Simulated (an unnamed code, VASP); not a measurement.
**Ti in VASP and in the unnamed code**

```xyz
1
Lattice="0.0000 1.9285 1.9792 1.9285 0.0000 1.9792 1.9285 1.9285 0.0000" Properties=species:S:1:pos:R:3 pbc="T T T"
Ti    0.0000    0.0000    0.0000
```

Change from the starting cell: strain -0.050 along x and y, -0.025 along z, atoms carried along.

Alike in both runs: task single point; functional r2SCAN; k mesh 20 × 20 × 20; occupations gaussian, width 0.15 eV; no spin polarisation.

```csv
,VASP,unnamed code
version,VASP 6.6.1,unnamed code
potentials or method,"VASP PAW PBE potentials, release 64 (Ti_sv)","scalar-relativistic, plane waves, PAW"
plane-wave cutoff (eV),520,500
valence electrons in the cell,12,12
```

```tsv
	VASP	unnamed code	unnamed code less VASP
gap on the k mesh at the Fermi level (eV)	none	none	-
pressure (GPa)	24.5	23.9	-0.63
traceless stress, the component that is largest in VASP (GPa)	-0.53	-0.52	+0.017
```

VASP's potentials were made for PBE, not for r2SCAN. A gap of «none» marks a metal or a gap that the smearing closes.

How long it took:

|  | VASP | unnamed code |
| --- | --- | --- |
| wall time | not given | 17 s |
| run on | 1 core | 1 thread |
| processor | Intel Xeon Platinum 8375C (Ice Lake) | Arm Neoverse V1 |
| launch command | `mpirun -np 1 vasp_std > vasp.out` | `dft run input.yaml --threads 1 --pin off --max-ram 2560MiB --backend cpu --events-out ev --progress --plain --runs-dir out` |

Each run was timed once on a shared host, so it is rough. A time includes anything else that the run computed. The unnamed code was a development build.
